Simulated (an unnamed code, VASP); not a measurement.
**Two plane-wave programs on SiGe**

```
CELL_PARAMETERS angstrom
3.92065 0.00000 0.00000
-1.96033 3.39538 0.00000
0.00000 0.00000 18.67602
ATOMIC_POSITIONS crystal
Si 0.33333 0.66667 0.27244
Si 0.16667 0.33333 0.50739
Ge 0.66667 0.33333 0.24095
Ge 0.50000 0.00000 0.47590
```

Alike in both runs: task single point; functional PBE; dispersion D3(BJ); k mesh 9 × 9 × 1; occupations gaussian, width 0.1 eV; no spin polarisation.

|  | VASP | unnamed code |
| --- | --- | --- |
| version | VASP 6.6.1 | unnamed code |
| potentials or method | VASP PAW PBE potentials, release 64 (Si, Ge_d), cutoff 410 eV | scalar-relativistic, plane waves, PAW |
| valence electrons in the cell | 36 | 36 |

|  | VASP | unnamed code | unnamed code less VASP |
| --- | --- | --- | --- |
| gap on the k mesh at the Fermi level (eV) | 0.37 | 0.37 | 0.000 |
| least direct gap on the mesh (eV) | 0.37 | 0.37 | 0.000 |
| rms of the force components (eV/Å) | 0.085 | 0.088 | +0.0031 |

Cost of the runs:

- unnamed code: 17 s of wall time on 1 thread of an Arm Neoverse V2, started by `dft run input.yaml --threads 1 --pin off --max-ram 3072MiB --backend cpu --events-out ev --progress --plain --runs-dir out`.

Each run was timed once on a host shared with other jobs, which can slow it. A run may also have computed things that aren't shown. The unnamed code was a development build. These times show the scale of the cost.
